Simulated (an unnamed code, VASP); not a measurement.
MoS2 in VASP and in the unnamed code

The input INCAR:

```
SYSTEM = MoS2
ALGO = Normal
DIPOL = 0.5 0.5 0.366
EDIFF = 1E-6
ENCUT = 400
GGA = PS
GGA_COMPAT = .FALSE.
IDIPOL = 3
ISIF = 2
ISMEAR = 0
IVDW = 12
LASPH = .TRUE.
LCHARG = .TRUE.
LDIPOL = .TRUE.
LELF = .TRUE.
LREAL = .FALSE.
LVACPOTAV = .TRUE.
LVHAR = .TRUE.
LWAVE = .FALSE.
NBANDS = 20
NELM = 120
NELMDL = -8
PREC = Accurate
SIGMA = 0.04
```

The input KPOINTS:

```
k-points
0
G
  12 12 1
  0 0 0
```

File POSCAR:

```
MoS2
1.0
    3.1491125346      0.0000000000      0.0000000000
   -1.5745562673      2.7272114543      0.0000000000
    0.0000000000      0.0000000000     24.5200000000
S Mo
2 1
Direct
    0.6666666667      0.3333333333      0.3023124703
    0.6666666667      0.3333333333      0.4288222332
    0.3333333333      0.6666666667      0.3656268864
```

Input for the unnamed code:

```yaml
crystal:
  lattice:
    - [3.1491125346, 0.0, 0.0]
    - [-1.5745562673, 2.7272114543, 0.0]
    - [0.0, 0.0, 24.52]
  atoms:
    - { symbol: S, position: [0.6666666667, 0.3333333333, 0.3023124703] }
    - { symbol: Mo, position: [0.3333333333, 0.6666666667, 0.3656268864] }
    - { symbol: S, position: [0.6666666667, 0.3333333333, 0.4288222332] }
basis:
  ecutwfc: 420
kpoints:
  mp_grid: { grid: [12, 12, 1] }
hamiltonian:
  xc: pbesol
  dispersion: d3bj
  pseudopotentials: { kind: paw, paw: { folder: soft_1 } }
scf:
  occupations: { method: gaussian, width: 0.04 }
  n_extra_bands: 7
  max_iter: 160
output:
  forces: true
  eigenvalues: true
  write_density: true
  write_potential: true
  elf: true
  volumetric_format: npy
efield:
  axis: 3
  dipole_correction: true
```

Alike in both runs: task single point; functional PBEsol; dispersion D3(BJ); k mesh 12 × 12 × 1; occupations gaussian, width 0.04 eV; no spin polarisation.

|  | VASP | unnamed code |
| --- | --- | --- |
| version | VASP 6.6.1 | unnamed code |
| potentials or method | VASP PAW PBE potentials, release 64 (S, Mo_sv) | scalar-relativistic, plane waves, PAW |
| plane-wave cutoff (eV) | 400 | 420 |
| valence electrons in the cell | 26 | 26 |

The unnamed code gave:

* gap on the k mesh at the Fermi level (eV): 1.77
* least direct gap on the mesh (eV): 1.77
* rms of the force components (eV/Å): 0.025

Q: Which values does VASP return?

A: gap on the k mesh at the Fermi level (eV): 1.77; least direct gap on the mesh (eV): 1.77; rms of the force components (eV/Å): 0.026.

VASP's potentials were made for PBE, not for PBEsol, and the unnamed code warns of the same on its side. The unnamed code's warnings: xc potential rough in thin density.

Run times:

|  | VASP | unnamed code |
| --- | --- | --- |
| wall time | not given | 8.4 s |
| run on | 1 core | 2 threads |
| processor | Intel Xeon 8259CL | Intel Xeon Platinum 8488C (Sapphire Rapids) |
| launch command | `mpirun -np 1 vasp_std > vasp.out` | `dft run input.yaml --threads 2 --pin off --max-ram 5120MiB --backend cpu --events-out ev --progress --plain --runs-dir out` |

Each run was timed once on a shared host, so it is rough. A run may also have computed things that aren't shown. The unnamed code was a development build. These times show the scale of the cost.
